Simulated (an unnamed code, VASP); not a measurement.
## KAs2 in VASP and in the unnamed code

```xyz
3
Lattice="3.8344 0.0000 0.0000 0.0000 3.8344 0.0000 0.0000 0.0000 5.7260" Properties=species:S:1:pos:R:3 pbc="T T T"
K     0.0000    0.0000    2.8630
As    0.0000    1.9172    0.0000
As    1.9172    0.0000    0.0000
```

Alike in both runs: functional PBE; k mesh 12 × 12 × 8; occupations gaussian, width 0.1 eV; no spin polarisation.

The unnamed code relaxed the structure, and its values are those at the end. VASP's run is a single point on that final structure, the one shown.

|  | VASP | unnamed code |
| --- | --- | --- |
| version | VASP 6.6.1 | unnamed code |
| potentials or method | VASP PAW PBE potentials, release 64 (K_sv, As) | scalar-relativistic, plane waves, PAW |
| plane-wave cutoff (eV) | 520 | 420 |
| valence electrons in the cell | 19 | 39 |

```csv
,VASP,unnamed code,unnamed code less VASP
gap on the k mesh at the Fermi level (eV),none,none,-
pressure (GPa),0.1,0.0,-0.09
```

A gap of «none» marks a metal or a gap that the smearing closes. VASP's potentials hold 19 valence electrons a cell and the unnamed code's 39, so a difference there can come from the potentials and not from the codes.

How long it took:

- unnamed code: 59 s of wall time on 1 thread of an Arm Neoverse V2, started by `dft run input.yaml --threads 1 --pin off --max-ram 2048MiB --backend cpu --events-out ev --progress --plain --runs-dir out`.

Each time is that of a single run on a host shared with other jobs, which can slow it. The unnamed code's time covers its whole relaxation, of 4 steps. The unnamed code was a development build. These times show the scale of the cost.
